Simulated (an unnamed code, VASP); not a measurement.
# One calculation of Zr3H, two programs

```xyz
4
Lattice="3.7695 0.0000 0.0000 0.0000 3.7695 0.0000 0.0000 0.0000 3.7695" Properties=species:S:1:pos:R:3 pbc="T T T"
Zr    0.0000    1.8848    1.8848
Zr    1.8848    0.0000    1.8848
Zr    1.8848    1.8848    0.0000
H     0.0000    0.0000    0.0000
```

Alike in both runs: task relaxation of cell and atoms; functional PBE; k mesh 4 × 4 × 4; occupations gaussian, width 0.1 eV; no spin polarisation.

|  | VASP | unnamed code |
| --- | --- | --- |
| version | VASP 6.6.1 | unnamed code |
| potentials or method | VASP PAW PBE potentials, release 64 (Zr_sv, H) | scalar-relativistic, plane waves, PAW |
| plane-wave cutoff (eV) | 600 | 420 |
| valence electrons in the cell | 37 | 37 |

|  | VASP | unnamed code | unnamed code less VASP |
| --- | --- | --- | --- |
| gap on the k mesh at the Fermi level, each at its own relaxed structure (eV) | none | none | - |
| relaxed volume (Å³/atom) | 19.28 | 19.17 | -0.110 |
| relaxed length of the cell vector where the two differ most in proportion (Å) | 4.256 | 4.248 | -0.0081 |

A gap of «none» marks a metal or a gap that the smearing closes.

The k mesh is coarse, so the values compare programs but aren't converged. Noted on VASP's run: the volume moved by over 15 %.

Run times:

|  | VASP | unnamed code |
| --- | --- | --- |
| wall time | not given | 3.6 s |
| run on | 1 core | 1 thread |
| processor | virtual AMD Turin | Intel Xeon 6975P-C (Granite Rapids) |
| launch command | `mpirun -np 1 vasp_std > vasp.out` | `dft run input.yaml --threads 1 --pin off --max-ram 2560MiB --backend cpu --events-out ev --progress --plain --runs-dir out` |

Each time is that of a single run on a host shared with other jobs, which can slow it. The unnamed code's time covers its whole relaxation, of 6 steps. The unnamed code was a development build. These times show the scale of the cost.
